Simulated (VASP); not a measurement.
# B16As15 (a cell with a defect) in VASP: a series of runs, part 2 of 2

VASP 6.6.1.

## 4. Single point, PBE

INCAR

```
SYSTEM = B16As15
ALGO = Normal
EDIFF = 1E-6
ENCUT = 420
GGA = PE
GGA_COMPAT = .False.
ISIF = 2
ISMEAR = -1
LASPH = .True.
LCHARG = .False.
LREAL = Auto
LWAVE = .False.
NBANDS = 82
NELECT = 120.0
NELM = 120
PREC = Accurate
SIGMA = 0.01
```

KPOINTS

```
k-points
0
Gamma
  1 1 1
  0 0 0
```

POSCAR

```
B16As15
1.0
   -4.8093418000      4.8093418000     -4.8093418000
    4.8093418000      4.8093418000      4.8093418000
    4.8093418000     -4.8093418000     -4.8093418000
B As
16 15
Direct
    0.0042975735      0.0054312006      0.7550266026
    0.0069729916      0.2556129406      0.5057310545
    0.0043189902      0.5049727387      0.2555403735
    0.0123356797      0.7622824811      0.0123234119
    0.2500872365      0.0000343082      0.5001401647
    0.2500536560      0.2500426358      0.2500614533
    0.2554601131      0.5048763637      0.0042363385
    0.2555558642      0.7541885461      0.7550095525
    0.5001177084      0.0000686165      0.2500785035
    0.5057956164      0.2557129543      0.0069951360
    0.4841246675      0.4994995365      0.7495426921
    0.5056788644      0.7568583501      0.5056282338
    0.7549859525      0.0054357750      0.0042725181
    0.7495669158      0.2337369742      0.7495267856
    0.7495301124      0.4995207452      0.4839540621
    0.7549893834      0.7542115223      0.2554929658
   -0.0057717877     -0.0028115074     -0.0057388310
   -0.0035002711      0.2491345073      0.7461307907
   -0.0036399991      0.4959946910      0.4991558304
   -0.0057587922      0.7442158717      0.2472285293
    0.2473286469     -0.0027110778      0.7457085916
    0.2499464688      0.2464798821      0.4965515240
    0.2473872828      0.4956858130      0.2473485041
    0.2472825907      0.7441755335     -0.0057367518
    0.4965400879     -0.0000948155      0.4965346817
    0.4965113937      0.2465269780      0.2499120566
    0.4991206905      0.4959939632     -0.0036409348
    0.4991947131      0.7463575369      0.7460285938
    0.7457435236     -0.0026593036      0.2473538063
    0.7461295431      0.2491478148     -0.0035713827
    0.7460611346      0.7463666858      0.4991280720
```

Run with:

```
> cat potpaw_PBE.64/B/POTCAR potpaw_PBE.64/As/POTCAR > POTCAR
> mpirun -np 1 vasp_gam > vasp.out
```

It took 2.5 min on 1 thread of Intel Xeon 8259CL, shared host; peak memory 0.39 GiB.

It converged, with:

```yaml
Free_energy: -185.9174 eV
Largest_force: 0.037 eV/Å
```

Forces in eV/Å, atoms in the order of the input:
```
B   -0.010 -0.003  0.013
B   -0.008 -0.003  0.009
B   -0.011 -0.010  0.005
B   -0.010 -0.007  0.008
B   -0.007 -0.005  0.006
B   -0.003 -0.005  0.005
B   -0.008 -0.008  0.001
B   -0.008 -0.002  0.014
B   -0.006 -0.005  0.004
B   -0.007 -0.015  0.010
B   -0.021  0.015 -0.013
B   -0.002 -0.006  0.011
B   -0.002 -0.010  0.012
B    0.020  0.019  0.025
B    0.016 -0.024 -0.017
B   -0.003 -0.008  0.013
As  -0.001  0.004 -0.021
As   0.003  0.007 -0.005
As   0.003  0.013 -0.015
As   0.000  0.016 -0.005
As   0.011  0.000 -0.021
As  -0.003 -0.002  0.006
As   0.015  0.009  0.001
As   0.021  0.002  0.002
As  -0.009 -0.008  0.002
As  -0.009 -0.005  0.002
As   0.009  0.011 -0.013
As   0.009  0.009 -0.008
As   0.000  0.008 -0.013
As   0.010  0.003 -0.010
As   0.012  0.011 -0.008
```

Levels at points of the mesh, in eV from the Fermi level:
| k point | band 57 | band 58 | band 59 | band 60 | band 61 | band 62 | band 63 | band 64 |
| --- | --- | --- | --- | --- | --- | --- | --- | --- |
| (0.00, 0.00, 0.00) | -1.26 | -0.58 | -0.21 | -0.20 | 0.20 | 1.87 | 1.87 | 1.93 |

Caveat: the k points lie up to 0.92 Å⁻¹ apart; the cell carries a net charge on a neutralising background, which shifts energy and pressure; the cell is charged against a uniform background, so pressure and absolute levels hang on convention.

## 5. Single point, PBE

INCAR

```
PREC = Accurate
ENCUT = 420
EDIFF = 1E-6
ISMEAR = -1
SIGMA = 0.01
LREAL = Auto
LASPH = True
NELM = 120
ALGO = Normal
ISIF = 2
LWAVE = False
LCHARG = True
GGA = PE
LELF = True
LVHAR = True
NELECT = 120.0
NBANDS = 82
GGA_COMPAT = False
```

KPOINTS

```
Automatic mesh
0
Gamma
  1 1 1
```

POSCAR

```
B16As15
1.0
   -4.8093418000      4.8093418000     -4.8093418000
    4.8093418000      4.8093418000      4.8093418000
    4.8093418000     -4.8093418000     -4.8093418000
B As
16 15
Direct
   -0.0007015513     -0.0000306695      0.7336851167
    0.0048695853      0.2545806788      0.5051774444
    0.0047887010      0.5058770204      0.2539875623
   -0.0006558070      0.7345749474     -0.0007179777
    0.2541129433      0.0053380485      0.5051790039
    0.2618978963      0.2625058797      0.2618162843
    0.2540712536      0.5058846098      0.0047205004
    0.2567223440      0.7561330950      0.7554674114
    0.5052677895      0.0053678863      0.2540186476
    0.5052363922      0.2545841096      0.0047354713
    0.4998427228      0.5004796082      0.7498751700
    0.4999481426      0.7504685984      0.4998697535
    0.7337414654     -0.0000440809     -0.0007883615
    0.7554716739      0.2573933298      0.7553626153
    0.7499567820      0.5004775290      0.4997507143
    0.7555235521      0.7561289364      0.2566427073
   -0.2537154876     -0.4996621367     -0.2537876389
   -0.0041275918      0.2468093451      0.7488530967
   -0.0044156770      0.4976637344      0.4970581421
   -0.0041161558      0.7495750250      0.2461294184
    0.2462024013     -0.0035484066      0.7488621416
    0.2441369420      0.2445726565      0.4969090573
    0.2441101192      0.4976788092      0.2440374481
    0.2462369175      0.7495943624     -0.0041381962
    0.4972722047     -0.0038855629      0.4971815478
    0.4969894217      0.2445992714      0.2440476366
    0.4971600272      0.4976757942     -0.0045231761
    0.4996515324      0.7468490803      0.7462714544
    0.7489411545     -0.0035616100      0.2461230766
    0.7489288867      0.2468094491     -0.0042600424
    0.7463608638      0.7468910819      0.4995993423
```

Potentials or basis: VASP PAW PBE potentials, release 64 (B, As).

Run with:

```
> cat potpaw_PBE.64/B/POTCAR potpaw_PBE.64/As/POTCAR > POTCAR
> mpirun -np 1 vasp_gam > vasp.out
```

OUTCAR:

```text
PREC = Accurate
   ENCUT = 420
   EDIFF = 1E-6
   ISMEAR = -1
   LREAL = Auto
   LASPH = True
   NELM = 120
   ISIF = 2
   GGA = PE
   NELECT = 120.0

 ion  position               nearest neighbor table
   1  0.999  1.000  0.734-  18 2.03  21 2.03  31 2.06
   2  0.005  0.255  0.505-  22 2.05  19 2.07  18 2.08  29 2.15
   3  0.005  0.506  0.254-  23 2.05  19 2.07  20 2.08  30 2.15
   4  0.999  0.735  0.999-  20 2.03  24 2.03  17 2.06
   5  0.254  0.005  0.505-  22 2.04  25 2.07  21 2.08  20 2.15
   6  0.262  0.263  0.262-  26 2.06  22 2.06  23 2.06
   7  0.254  0.506  0.005-  23 2.05  27 2.07  24 2.08  18 2.15
   8  0.257  0.756  0.755-  21 2.05  24 2.05  28 2.08  19 2.16
   9  0.505  0.005  0.254-  26 2.04  25 2.07  29 2.08  24 2.15
  10  0.505  0.255  0.005-  26 2.05  27 2.07  30 2.08  21 2.15
  11  0.500  0.500  0.750-  27 2.06  28 2.06  17 2.06  22 2.12
  12  0.500  0.750  0.500-  25 2.06  31 2.06  28 2.06  23 2.12
  13  0.734  1.000  0.999-  30 2.03  29 2.03  28 2.06
  14  0.755  0.257  0.755-  30 2.05  18 2.05  17 2.08  25 2.16
  15  0.750  0.500  0.500-  19 2.06  31 2.06  17 2.06  26 2.12
[... 239 lines left out ...]
 Fermi energy:         4.9191130259

 k-point     1 :       0.0000    0.0000    0.0000
  band No.  band energies     occupation
      1      -9.6563      2.00000
      2      -7.3906      2.00000
      3      -7.3895      2.00000
      4      -7.3512      2.00000
      5      -7.3506      2.00000
      6      -7.3447      2.00000
[... 64 lines left out ...]
     71       8.5771      0.00000
     72       8.8250      0.00000
 [bands above 72 left out]

------------------------ aborting loop because EDIFF is reached ----------------------------------------

  FORCE on cell =-STRESS in cart. coord.  units (eV):
  Direction    XX          YY          ZZ          XY          YZ          ZX
  --------------------------------------------------------------------------------------
  -------------------------------------------------------------------------------------
  Total      -28.7785512    -28.7830224    -28.7821372     -4.6312836      4.6597890      4.6605560
  in kB     -103.6245332   -103.6406327   -103.6374455    -16.6761210     16.7787618     16.7815239
  external PRESSURE =    -103.6342038 kB  Pullay stress =       0.0000000 kB

 VOLUME and BASIS-vectors are now :
 -----------------------------------------------------------------------------
  energy-cutoff  :      420.00
  volume of cell :      444.96
      direct lattice vectors                 reciprocal lattice vectors
    -4.809341800  4.809341800 -4.809341800     0.000000000  0.103964330 -0.103964330
     4.809341800  4.809341800  4.809341800     0.103964330  0.103964330  0.000000000
     4.809341800 -4.809341800 -4.809341800     0.103964330  0.000000000 -0.103964330

 POSITION                                       TOTAL-FORCE (eV/Angst)
 -----------------------------------------------------------------------------------
      3.53177      6.08662     -3.52532         0.010459     -0.022298     -0.022118
      3.63052     -1.18179     -1.22862        -0.000030     -0.010493      0.011755
      3.63142      1.23445      1.18839        -0.003812     -0.006993      0.010412
      3.53252      3.53312     -6.07925         0.011313      0.013400      0.022361
      1.23313     -1.18179     -3.62602        -0.008394     -0.011160     -0.001694
      1.26209      1.26287     -1.25624        -0.005788     -0.006243      0.005676
[... 23 lines left out ...]
      2.37399     -0.00001     -7.20372         0.013945      0.009381     -0.010738
      2.40529      4.77882     -2.40019        -0.003992     -0.006301      0.000445
 -----------------------------------------------------------------------------------
    total drift:                                0.016945      0.017244     -0.041293

  FREE ENERGIE OF THE ION-ELECTRON SYSTEM (eV)
  ---------------------------------------------------
  free  energy   TOTEN  =      -185.9174471763 eV

  energy  without entropy=     -185.9174471740  energy(sigma->0) =     -185.91744718
```

OSZICAR:

```text
N       E                     dE             d eps       ncg     rms          rms(c)
DAV:   1     0.692921176290E+03    0.69292E+03   -0.50263E+04   164   0.113E+03
DAV:   2    -0.117660700192E+03   -0.81058E+03   -0.74971E+03   240   0.227E+02
DAV:   3    -0.190800987326E+03   -0.73140E+02   -0.72077E+02   192   0.705E+01
DAV:   4    -0.192586477416E+03   -0.17855E+01   -0.17779E+01   200   0.113E+01
DAV:   5    -0.192623086522E+03   -0.36609E-01   -0.36559E-01   208   0.157E+00    0.179E+01
DAV:   6    -0.186753603685E+03    0.58695E+01   -0.15636E+01   190   0.866E+00    0.917E+00
DAV:   7    -0.185976836767E+03    0.77677E+00   -0.31514E+00   208   0.410E+00    0.318E+00
DAV:   8    -0.185908967663E+03    0.67869E-01   -0.23310E-01   192   0.139E+00    0.752E-01
DAV:   9    -0.185914934781E+03   -0.59671E-02   -0.24281E-02   200   0.435E-01    0.208E-01
DAV:  10    -0.185916591644E+03   -0.16569E-02   -0.20419E-03   200   0.134E-01    0.107E-01
DAV:  11    -0.185917366762E+03   -0.77512E-03   -0.12143E-03   184   0.983E-02    0.335E-02
DAV:  12    -0.185917434331E+03   -0.67569E-04   -0.12174E-04   216   0.317E-02    0.162E-02
DAV:  13    -0.185917446411E+03   -0.12080E-04   -0.24218E-05   200   0.148E-02    0.524E-03
DAV:  14    -0.185917447176E+03   -0.76527E-06   -0.33088E-06   168   0.549E-03
   1 F= -.18591745E+03 E0= -.18591745E+03  d E =-.227336E-08
```

stdout:

```text
POSCAR found type information on POSCAR B As
 POSCAR found :  2 types and      31 ions
 scaLAPACK will be used
 LDA part: xc-table for (Slater+PW92), standard interpolation
 POSCAR, INCAR and KPOINTS ok, starting setup
 FFT: planning ... GRIDC
 FFT: planning ... GRID_SOFT
 FFT: planning ... GRID
 WAVECAR not read
 entering main loop
 the old and the new charge density differ
 old charge density:   123.00000 new  120.00000
    0.179E+01
```

Run time: 2.7 min. Hardware: 1 thread of Intel Xeon 8259CL, shared host; peak memory 0.39 GiB.

What came out:

```yaml
Free_energy: -185.9174 eV
Largest_force: 0.033 eV/Å
```

Forces in eV/Å, atoms in the order of the input:
```
B    0.010 -0.022 -0.022
B    0.000 -0.010  0.012
B   -0.004 -0.007  0.010
B    0.011  0.013  0.022
B   -0.008 -0.011 -0.002
B   -0.006 -0.006  0.006
B   -0.008 -0.003  0.009
B   -0.015 -0.007  0.005
B   -0.011 -0.009 -0.004
B   -0.010  0.000  0.008
B   -0.010 -0.006  0.003
B   -0.004 -0.005  0.009
B   -0.022  0.012 -0.021
B   -0.005 -0.005  0.005
B   -0.005 -0.009  0.002
B   -0.007 -0.015  0.005
As  -0.001  0.005 -0.001
As   0.014  0.012 -0.007
As   0.005  0.014 -0.006
As   0.008  0.002 -0.009
As   0.006  0.007 -0.008
As   0.010  0.011  0.003
As  -0.001 -0.001 -0.010
As   0.002  0.007 -0.003
As   0.009  0.010  0.010
As   0.009  0.011  0.003
As   0.017  0.002 -0.006
As  -0.002 -0.001  0.003
As   0.009  0.009 -0.007
As   0.014  0.009 -0.011
As  -0.004 -0.006  0.000
```

Caveat: the k points lie up to 0.92 Å⁻¹ apart; the cell carries a net charge on a neutralising background, which shifts energy and pressure; the cell is charged against a uniform background, so pressure and absolute levels hang on convention.
